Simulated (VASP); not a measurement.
# Zr2Cl (P4/nmm) in VASP: a series of runs

The runs below take Zr2Cl through relaxation of cell and atoms, single point, with PBE.

Everything below comes from runs of VASP 6.6.1. Logs are shortened: lines on timing, memory, paths and dates and some standing lists are left out, and cuts for length are marked.

## 1. The cell of the first run

The structure is tetragonal, space group P4/nmm (No. 129). Conventional cell: a = 4.082 Å, b = 4.082 Å, c = 6.360 Å, α = 90.00°, β = 90.00°, γ = 90.00°. Zr (site symmetry -4m2) has 4 Cl at 2.74 Å and 8 Zr at 2.79 to 2.89 Å within 3.6 Å. Within 3.5 Å of Zr (site symmetry 4mm) lie 5 Cl at 2.63 to 2.89 Å and 4 Zr at 2.79 Å. Cl (site symmetry 4mm) has 9 Zr at 2.63 to 2.89 Å within 3.5 Å.

The cell was generated, and may not be a known phase.

## 2. Relaxation of cell and atoms, PBE

INCAR

```
SYSTEM = Zr2Cl
PREC = Accurate
ENCUT = 600
EDIFF = 1E-7
ISMEAR = 0
SIGMA = 0.1
LREAL = .FALSE.
LASPH = .TRUE.
NELM = 80
ALGO = Normal
ISIF = 3
LWAVE = .FALSE.
LCHARG = .FALSE.
GGA = PE
IBRION = 2
NSW = 90
EDIFFG = -0.04
```

KPOINTS

```
regular mesh
0
G
  4 4 4
  0 0 0
```

POSCAR

```
Zr2Cl
1.0
    4.0819984800      0.0000000000      0.0000000000
    0.0000000000      4.0819984800      0.0000000000
    0.0000000000      0.0000000000      6.3599281900
Zr Cl
4 2
Direct
    0.5000000000      0.5000000000      0.0000000000
    0.0000000000      0.0000000000      0.0000000000
    0.5000000000      0.0000000000      0.2999563200
    0.0000000000      0.5000000000      0.7000436800
    0.5000000000      0.0000000000      0.7130104300
    0.0000000000      0.5000000000      0.2869895700
```

Potentials or basis: VASP PAW PBE potentials, release 64 (Zr_sv, Cl).

On the command line:

```bash
$ cat potpaw_PBE.64/Zr_sv/POTCAR potpaw_PBE.64/Cl/POTCAR > POTCAR
$ mpirun -np 1 vasp_std > vasp.out
```

OUTCAR:

```text
SYSTEM = Zr2Cl
   PREC = Accurate
   ENCUT = 600
   EDIFF = 1E-7
   ISMEAR = 0
   LREAL = .FALSE.
   LASPH = .TRUE.
   NELM = 80
   ISIF = 3
   GGA = PE
   IBRION = 2
   NSW = 90
   EDIFFG = -0.04

 ion  position               nearest neighbor table
   1  0.500  0.500  0.000-   5 2.74   6 2.74   5 2.74   6 2.74   3 2.79   3 2.79   4 2.79   4 2.79
                             2 2.89   2 2.89   2 2.89   2 2.89
   2  0.000  0.000  0.000-   5 2.74   6 2.74   6 2.74   5 2.74   4 2.79   3 2.79   3 2.79   4 2.79
                             1 2.89   1 2.89   1 2.89   1 2.89
   3  0.500  0.000  0.300-   5 2.63   2 2.79   1 2.79   1 2.79   2 2.79   6 2.89   6 2.89   6 2.89
                             6 2.89   4 3.85   4 3.85   4 3.85   4 3.85
   4  0.000  0.500  0.700-   6 2.63   2 2.79   1 2.79   2 2.79   1 2.79   5 2.89   5 2.89   5 2.89
                             5 2.89   3 3.85   3 3.85   3 3.85   3 3.85
   5  0.500  0.000  0.713-   3 2.63   2 2.74   1 2.74   1 2.74   2 2.74   4 2.89   4 2.89   4 2.89
                             4 2.89
   6  0.000  0.500  0.287-   4 2.63   2 2.74   1 2.74   2 2.74   1 2.74   3 2.89   3 2.89   3 2.89
                             3 2.89

  LATTYP: Found a simple tetragonal cell.
 ALAT       =     4.0819984800
 C/A-ratio  =     1.5580427629

  Lattice vectors:

 A1 = (   4.0819984800,   0.0000000000,   0.0000000000)
 A2 = (   0.0000000000,   4.0819984800,   0.0000000000)
 A3 = (   0.0000000000,   0.0000000000,   6.3599281900)

Analysis of symmetry for initial positions (statically):
=====================================================================
 Subroutine PRICEL returns:
 Original cell was already a primitive cell.

 Routine SETGRP: Setting up the symmetry group for a
 simple tetragonal supercell.

 Subroutine GETGRP returns: Found 16 space group operations
 (whereof  8 operations were pure point group operations)
 out of a pool of 16 trial point group operations.

The static configuration has the point symmetry D_2d.
 The point group associated with its full space group is D_4h.

Analysis of symmetry for dynamics (positions and initial velocities):
=====================================================================
 Subroutine PRICEL returns:
 Original cell was already a primitive cell.

 Routine SETGRP: Setting up the symmetry group for a
 simple tetragonal supercell.

 Subroutine GETGRP returns: Found 16 space group operations
 (whereof  8 operations were pure point group operations)
 out of a pool of 16 trial point group operations.

The dynamic configuration has the point symmetry D_2d.
 The point group associated with its full space group is D_4h.

 Subroutine INISYM returns: Found 16 space group operations
 (whereof  8 operations are pure point group operations),
 and found     1 'primitive' translations

----------------------------------------------------------------------------------------

[... 112 lines left out ...]
     AMIX     =   0.40;   BMIX     =  1.00
     AMIX_MAG =   1.60;   BMIX_MAG =  1.00
  volume/ion in A,a.u.               =      17.66       119.19
  Fermi-wavevector in a.u.,A,eV,Ry     =   1.369219  2.587448 25.507650  1.874759
  Thomas-Fermi vector in A             =   2.495113
   LORBIT       =      0    0 simple, 1 ext, 2 COOP (PROOUT), +10 PAW based schemes
   GGA     = PE    functional components
   LHFCALC =     F    Hartree Fock is set to
   AEXX    =    0.0000 exact exchange contribution
   IVDW    =     0    specifies the selected vdW correction
   LEPSILON=     F    determine dielectric tensor
   LRPA    =     F    only Hartree local field effects (RPA)
 conjugate gradient relaxation of ions
 non-spin polarized calculation
 Gauss-broadening in eV      SIGMA  =   0.10
  energy-cutoff  :      600.00
  volume of cell :      105.97
 maximum number of plane-waves:      3576
 NGX is ok and might be reduce to    36

--------------------------------------- Ionic step        1  -------------------------------------------

 number of electron      62.0000001 magnetization

 Free energy of the ion-electron system (eV)
  ---------------------------------------------------
  ext. energy  EPLUGINS =         0.00000000
  ---------------------------------------------------
  free energy    TOTEN  =       -34.97705382 eV

  energy without entropy =      -34.95185383  energy(sigma->0) =      -34.96445383

------------------------ aborting loop because EDIFF is reached ----------------------------------------

  FORCE on cell =-STRESS in cart. coord.  units (eV):
  Direction    XX          YY          ZZ          XY          YZ          ZX
  --------------------------------------------------------------------------------------
  -------------------------------------------------------------------------------------
  Total       12.1000165     12.1000165     24.3179591      0.0000000      0.0000000      0.0000000
  in kB      182.9357803    182.9357803    367.6544412      0.0000000      0.0000000      0.0000000
  external PRESSURE =     244.5086672 kB  Pullay stress =       0.0000000 kB
[... 101 lines left out ...]
  FREE ENERGIE OF THE ION-ELECTRON SYSTEM (eV)
  ---------------------------------------------------
  free  energy   TOTEN  =       -37.4179956567 eV

  energy  without entropy=      -37.3786145067  energy(sigma->0) =      -37.39830508

[... ionic steps 4 to 15 ...]

--------------------------------------- Ionic step       16  -------------------------------------------

 number of electron      62.0000006 magnetization

 E-fermi :  10.0773     XC(G=0): -11.2732

 val. band max:       10.0350637511   @ k =   0.2500   0.2500   0.0000
 cond. band min:      10.0864953299   @ k =   0.2500   0.2500   0.5000
 fundamental gap:      0.0514315788
 Fermi energy:        10.0773082985

 k-point     1 :       0.0000    0.0000    0.0000
  band No.  band energies     occupation
      1     -39.4204      2.00000
      2     -39.3768      2.00000
      3     -38.7086      2.00000
      4     -38.3320      2.00000
      5     -17.5730      2.00000
      6     -17.5730      2.00000
[... 788 lines left out ...]
--------------------------------------- Ionic step       18  -------------------------------------------

 number of electron      62.0000005 magnetization

 Free energy of the ion-electron system (eV)
  ---------------------------------------------------
  ext. energy  EPLUGINS =         0.00000000
  ---------------------------------------------------
  free energy    TOTEN  =       -38.35652861 eV

  energy without entropy =      -38.33753319  energy(sigma->0) =      -38.34703090

 E-fermi :   9.9616     XC(G=0): -11.2281

 val. band max:        9.9285931526   @ k =   0.2500   0.2500   0.0000
 cond. band min:       9.9720933763   @ k =   0.2500   0.2500   0.5000
 fundamental gap:      0.0435002237
 Fermi energy:         9.9616454508

 k-point     1 :       0.0000    0.0000    0.0000
  band No.  band energies     occupation
      1     -39.5509      2.00000
      2     -39.5085      2.00000
      3     -38.8402      2.00000
      4     -38.4776      2.00000
      5     -17.6993      2.00000
      6     -17.6993      2.00000
[... 742 lines left out ...]
  FREE ENERGIE OF THE ION-ELECTRON SYSTEM (eV)
  ---------------------------------------------------
  free  energy   TOTEN  =       -38.3565286118 eV

  energy  without entropy=      -38.3375331851  energy(sigma->0) =      -38.34703090

 reached required accuracy - stopping structural energy minimisation
```

CONTCAR:

```text
Zr2Cl
   1.00000000000000
     4.0224665903003674   -0.0000000000000000    0.0000000000000000
     0.0000000000000000    4.0224665903003674    0.0000000000000000
     0.0000000000000000   -0.0000000000000000    7.3641887151942065
  Zr              Cl
     4     2
Direct
     0.5000000000000000    0.5000000000000000    0.0000000000000000
     0.0000000000000000    1.0000000000000000    0.0000000000000000
     0.5000000000000000    0.0000000000000000    0.3706032750163358
     1.0000000000000000    0.5000000000000000    0.6293967249836642
     0.5000000000000000    0.0000000000000000    0.7398966201703893
     1.0000000000000000    0.5000000000000000    0.2601033798296107

  0.00000000E+00  0.00000000E+00  0.00000000E+00
  0.00000000E+00  0.00000000E+00  0.00000000E+00
  0.00000000E+00  0.00000000E+00  0.00000000E+00
  0.00000000E+00  0.00000000E+00  0.00000000E+00
  0.00000000E+00  0.00000000E+00  0.00000000E+00
  0.00000000E+00  0.00000000E+00  0.00000000E+00
```

Run time: 39 min. Hardware: 1 thread of Intel Xeon Platinum 8259CL at 2.50GHz (Skylake/Cascade Lake), shared host; peak memory 0.29 GiB.

Results:

```yaml
Free_energy: -38.3565 eV
Relaxed_volume: 19.86 Å³/atom
Relaxed_cell: a = 4.022 Å, b = 4.022 Å, c = 7.364 Å, α = 90.00°, β = 90.00°, γ = 90.00°
Space_group_after_relaxing_to_0.1_Å: P4/nmm (No. 129)
Energy_gained_by_relaxing: 563.2 meV/atom
Ionic_steps: 18
Pressure_after_relaxing: 0.0 GPa
Largest_force_after_relaxing: 0.029 eV/Å
Band_gap_on_the_k_mesh: zero (bands 31 and 32 overlap by 1.73 eV)
```

Forces in eV/Å, atoms in the order of the input:
```
Zr   0.000  0.000  0.000
Zr   0.000  0.000  0.000
Zr   0.000  0.000 -0.005
Zr   0.000  0.000  0.005
Cl   0.000  0.000 -0.029
Cl   0.000  0.000  0.029
```

The path:
```csv
step,energy change (eV),largest force (eV/Å),pressure (GPa),volume (Å³)
1,0.0000,4.0515,24.45,105.97
2,-1.7256,0.0885,-9.87,152.55
3,-2.4409,1.0200,-2.43,133.27
4,-2.4416,1.0642,-2.10,132.68
5,-2.6636,0.9467,-1.85,129.03
6,-2.9623,0.7601,-0.43,121.77
7,-2.4498,0.8986,10.55,107.15
8,-3.0115,0.7494,0.42,119.37
9,-3.0225,0.7620,1.41,117.25
10,-3.1946,0.7952,0.13,118.32
11,-3.2200,0.7413,-0.28,118.87
12,-3.3334,0.4374,0.33,118.17
13,-3.3476,0.4685,0.88,117.79
14,-3.3715,0.0509,-1.20,120.93
15,-3.3750,0.1467,-0.69,120.04
16,-3.3756,0.0987,0.84,118.04
17,-3.3790,0.0492,0.09,119.00
18,-3.3795,0.0287,-0.05,119.15
```

Final structure:
```
CELL_PARAMETERS angstrom
4.02247 0.00000 0.00000
0.00000 4.02247 0.00000
0.00000 0.00000 7.36419
ATOMIC_POSITIONS crystal
Zr 0.50000 0.50000 0.00000
Zr 0.00000 0.00000 0.00000
Zr 0.50000 0.00000 0.37060
Zr 0.00000 0.50000 0.62940
Cl 0.50000 0.00000 0.73990
Cl 0.00000 0.50000 0.26010
```

Caveat: the k points lie up to 0.39 Å⁻¹ apart in the final cell, too coarse for converged energies and pressures of a metal; a cell axis changed by over 15 % at a fixed basis, so the end point is rough.

## 3. Single point, PBE

This run uses another cell than the first one, of 19.79 Å³/atom.

INCAR

```
PREC = Accurate
ENCUT = 520
EDIFF = 1E-6
ISMEAR = 0
SIGMA = 0.1
LREAL = F
LASPH = T
NELM = 100
ALGO = Normal
ISIF = 2
LWAVE = F
LCHARG = F
GGA = PE
NBANDS = 40
```

KPOINTS

```
Automatic mesh
0
Gamma
  10 10 6
```

POSCAR

```
Zr2Cl
1.0
    4.0188854223      0.0000000000      0.0000000000
    0.0000000000      4.0188854223      0.0000000000
    0.0000000000      0.0000000000      7.3534291313
Zr Cl
4 2
Direct
    0.5000000000      0.5000000000      0.0000000000
    0.0000000000      0.0000000000      0.0000000000
    0.5000000000      0.0000000000      0.3693042378
    0.0000000000      0.5000000000      0.6306957622
    0.5000000000      0.0000000000      0.7381557468
    0.0000000000      0.5000000000      0.2618442532
```

Potentials or basis: VASP PAW PBE potentials, release 64 (Zr_sv, Cl).

On the command line:

```bash
$ cat potpaw_PBE.64/Zr_sv/POTCAR potpaw_PBE.64/Cl/POTCAR > POTCAR
$ mpirun -np 1 vasp_std > vasp.out
```

Wall time 11 min (1 thread of Intel Xeon Platinum 8259CL at 2.50GHz (Skylake/Cascade Lake), shared host); peak memory 0.41 GiB.

Results (log left out):

```yaml
Free_energy: -38.2221 eV
Pressure: 0.2 GPa
Largest_force: 0.009 eV/Å
Band_gap_on_the_k_mesh: zero (bands 31 and 32 overlap by 1.83 eV)
```

Forces on the atoms (eV/Å):
```
Zr   0.000  0.000  0.000
Zr   0.000  0.000  0.000
Zr   0.000  0.000 -0.006
Zr   0.000  0.000  0.006
Cl   0.000  0.000  0.009
Cl   0.000  0.000 -0.009
```

Levels at points of the mesh, in eV from the Fermi level:
| k point | band 29 | band 30 | band 31 | band 32 | band 33 | band 34 |
| --- | --- | --- | --- | --- | --- | --- |
| (0.00, 0.00, 0.00) | -1.63 | -0.28 | -0.07 | -0.07 | 0.22 | 0.48 |
| (0.50, 0.00, 0.00) | -0.22 | -0.22 | 0.14 | 0.14 | 0.73 | 0.73 |
| (0.50, 0.50, 0.00) | -0.85 | -0.85 | 0.76 | 0.76 | 1.60 | 1.60 |
| (0.00, 0.00, 0.50) | -1.33 | -1.18 | -1.15 | -0.87 | -0.87 | 0.04 |
| (0.50, 0.00, 0.50) | -0.35 | -0.35 | -0.19 | -0.19 | 0.83 | 0.83 |
| (0.50, 0.50, 0.50) | -1.26 | -1.26 | 0.92 | 0.92 | 1.80 | 1.80 |

## 4. Single point, PBE, collinear spin

This run uses another cell than the first one, of 19.74 Å³/atom.

INCAR

```
SYSTEM = Zr2Cl
ALGO     = Normal         ! electronic algorithm
EDIFF    = 1E-7           ! SCF threshold, eV
ENCUT    = 520            ! plane-wave cutoff, eV
GGA      = PE             ! functional
ISIF     = 2              ! what is computed and relaxed
ISMEAR   = 0              ! smearing method
ISPIN    = 2              ! spin polarisation
LASPH    = .True.         ! aspherical terms in the spheres
LCHARG   = .False.        ! write CHGCAR
LMAXMIX  = 4              ! l up to which the mixer works
LORBIT   = 11             ! projections on sites
LREAL    = .False.        ! projectors in reciprocal space
LWAVE    = .False.        ! write WAVECAR
MAGMOM   = 1 1 1 1 0 0    ! initial moments
NBANDS   = 44             ! bands
NELM     = 150            ! most SCF steps
PREC     = Accurate       ! precision mode
SIGMA    = 0.1            ! smearing width, eV
```

KPOINTS

```
k-points
0
Gamma
  4 4 4
  0 0 0
```

POSCAR

```
Zr2Cl
1.0
    4.0139612015      0.0000000000      0.0000000000
    0.0000000000      4.0139612015      0.0000000000
    0.0000000000      0.0000000000      7.3500087698
Zr Cl
4 2
Direct
    0.5000000000      0.5000000000      0.0000000000
    0.0000000000      0.0000000000      0.0000000000
    0.5000000000      0.0000000000      0.3708675538
    0.0000000000      0.5000000000      0.6291324462
    0.5000000000      0.0000000000      0.7381956700
    0.0000000000      0.5000000000      0.2618043300
```

On the command line:

```bash
$ cat potpaw_PBE.64/Zr_sv/POTCAR potpaw_PBE.64/Cl/POTCAR > POTCAR
$ mpirun -np 1 vasp_std > vasp.out
```

Wall time 5.9 min (1 thread of Intel Xeon Platinum 8259CL at 2.50GHz (Skylake/Cascade Lake), shared host); peak memory 0.32 GiB.

The run converged. Its results:

| Quantity | Value |
| --- | --- |
| Free energy | -38.3621 eV |
| Pressure | 0.4 GPa |
| Largest force | 0.028 eV/Å |
| Band gap on the k mesh | zero (filled and empty bands overlap) |
| Net moment | 0.00 μB per cell |
| Valence electrons inside the program's atomic spheres | Zr 10.07, 9.74 (each value once); Cl 5.02 |

Forces in eV/Å, atoms in the order of the input:
```
Zr   0.000  0.000  0.000
Zr   0.000  0.000  0.000
Zr   0.000  0.000 -0.026
Zr   0.000  0.000  0.026
Cl   0.000  0.000  0.028
Cl   0.000  0.000 -0.028
```

Stress tensor (GPa, compression positive):
```
0.35 0.00 0.00
0.00 0.35 0.00
0.00 0.00 0.46
```

Levels at points of the mesh, in eV from the Fermi level:
Spin up:
```tsv
k point	band 28	band 29	band 30	band 31	band 32	band 33
(0.00, 0.00, 0.00)	-2.09	-1.62	-0.25	-0.06	-0.06	0.21
(0.50, 0.00, 0.00)	-1.28	-0.20	-0.20	0.15	0.15	0.73
(0.50, 0.50, 0.00)	-1.66	-0.83	-0.83	0.76	0.76	1.63
(0.00, 0.00, 0.50)	-2.06	-1.34	-1.15	-1.14	-0.85	-0.85
(0.50, 0.00, 0.50)	-0.62	-0.34	-0.34	-0.20	-0.20	0.85
(0.50, 0.50, 0.50)	-1.35	-1.23	-1.23	0.92	0.92	1.85
```
Spin down:
```
           k point  band 27  band 28  band 29  band 30  band 31  band 32  band 33  band 34
(0.00, 0.00, 0.00)    -2.58    -2.09    -1.62    -0.25    -0.06    -0.06     0.21     0.47
(0.50, 0.00, 0.00)    -1.28    -1.28    -0.20    -0.20     0.15     0.15     0.73     0.73
(0.50, 0.50, 0.00)    -1.66    -1.66    -0.83    -0.83     0.76     0.76     1.63     1.63
(0.00, 0.00, 0.50)    -2.08    -2.06    -1.34    -1.15    -1.14    -0.85    -0.85     0.02
(0.50, 0.00, 0.50)    -0.62    -0.62    -0.34    -0.34    -0.20    -0.20     0.85     0.85
(0.50, 0.50, 0.50)    -1.35    -1.35    -1.23    -1.23     0.92     0.92     1.85     1.85
```

Caveat: the k points lie up to 0.39 Å⁻¹ apart, too coarse for converged energies and pressures of a metal.

## 5. Summary

```csv
task,spin,cell,k mesh,cutoff (eV),gap on the mesh (eV),pressure (GPa),largest force (eV/Å)
relaxation of cell and atoms,off,"relaxed from a = 4.082, b = 4.082, c = 6.360 Å, 6 atoms, atomic positions A",4 × 4 × 4,600,none,0.0,0.03
single point,off,"a = 4.019, b = 4.019, c = 7.353 Å, 6 atoms, atomic positions B",10 × 10 × 6,520,none,0.2,0.01
single point,collinear,"a = 4.014, b = 4.014, c = 7.350 Å, 6 atoms, atomic positions C",4 × 4 × 4,520,none,0.4,0.03
```

Alike in all rows: level PBE; potentials or basis VASP PAW PBE potentials, release 64 (Zr_sv, Cl); smearing gaussian 0.1 eV.

Caveats: some runs use coarse meshes; a cell axis changed by over 15 % at a fixed basis, so the end point is rough (at least some runs).

Total energies depend on the potentials used, so only differences within one code and one set of settings carry meaning.

The gap in the log of VASP goes by the Fermi energy; the results here count the filled bands.